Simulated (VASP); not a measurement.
Crystal: BaTe.

```
Ba Te
1.0
     0.00000    3.53238    3.53238
     3.53238    0.00000    3.53238
     3.53238    3.53238    0.00000
Ba Te
1 1
Cartesian
  0.0000 0.0000 0.0000
  3.5324 3.5324 3.5324
```

Base run:

| Property | Result |
| --- | --- |
| Program | VASP 6.6.1 |
| Functional | PBE |
| Potentials or basis | VASP PAW PBE potentials, release 64 (Ba_sv, Te) |
| Cutoff | 520 eV |
| k mesh | 4 × 4 × 4 |
| Occupations | gaussian, width 0.01 eV |
| Spin | no spin polarisation |

Its results: band gap on the k mesh 1.57 eV (least direct gap 1.95 eV); pressure 0.4 GPa.

**Question.** The run is repeated on the same cell with these changes: functional from PBE to HSE06. What comes out?

**Answer.** Band gap on the k mesh 2.30 eV (least direct gap 2.73 eV); pressure 0.0 GPa.

Caveats: spin-orbit coupling is left out, which moves the levels of the heavy elements; the PAW data sets were made with another functional, which shifts forces and pressure a little (at least some runs).

A k mesh can miss the band edges.

Wall time of the runs with 2 atoms in the input: PBE single point, 20 s; HSE06 single point, 11 min. They ran on one MPI rank of Intel Xeon Platinum 8275CL (Skylake/Cascade Lake). Launch command: `mpirun -np 1 vasp_std > vasp.out`. Each time covers all that its run computed. The hosts were shared with other jobs, which can slow a run.
